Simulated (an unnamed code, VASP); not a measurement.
One calculation of BaHfO3, two programs

```
Ba Hf O
1.0
     4.17706    0.00000    0.00000
     0.00000    4.17706    0.00000
     0.00000    0.00000    4.17706
Ba Hf O
1 1 3
Direct
  0.00000 0.00000 0.00000
  0.50000 0.50000 0.50000
  0.50000 0.50000 0.00000
  0.50000 0.00000 0.50000
  0.00000 0.50000 0.50000
```

Alike in both runs: task single point; functional PBE; k mesh 6 × 6 × 6; non-collinear spin, spin-orbit coupling.

|  | VASP | unnamed code |
| --- | --- | --- |
| version | VASP 6.6.1 | unnamed code |
| potentials or method | VASP PAW PBE potentials, release 64 (Ba_sv, Hf_pv, O) | plane waves, PAW |
| plane-wave cutoff (eV) | 520 | 420 |
| occupations | gaussian, width 0.01 eV | fixed |
| valence electrons in the cell | 38 | 54 |

|  | VASP | unnamed code | unnamed code less VASP |
| --- | --- | --- | --- |
| pressure (GPa) | 2.9 | 3.2 | +0.30 |

VASP's potentials hold 38 valence electrons a cell and the unnamed code's 54, so a difference there can come from the potentials and not from the codes.

Cost of the runs:

- unnamed code: 3.6 s of wall time on 1 NVIDIA H100 GPU, with 2 threads of an AMD EPYC 7R13 (Zen 3).

Each run was timed once on a host shared with other jobs, which can slow it. A run may also have computed things that aren't shown. The unnamed code was a development build. These times show the scale of the cost.
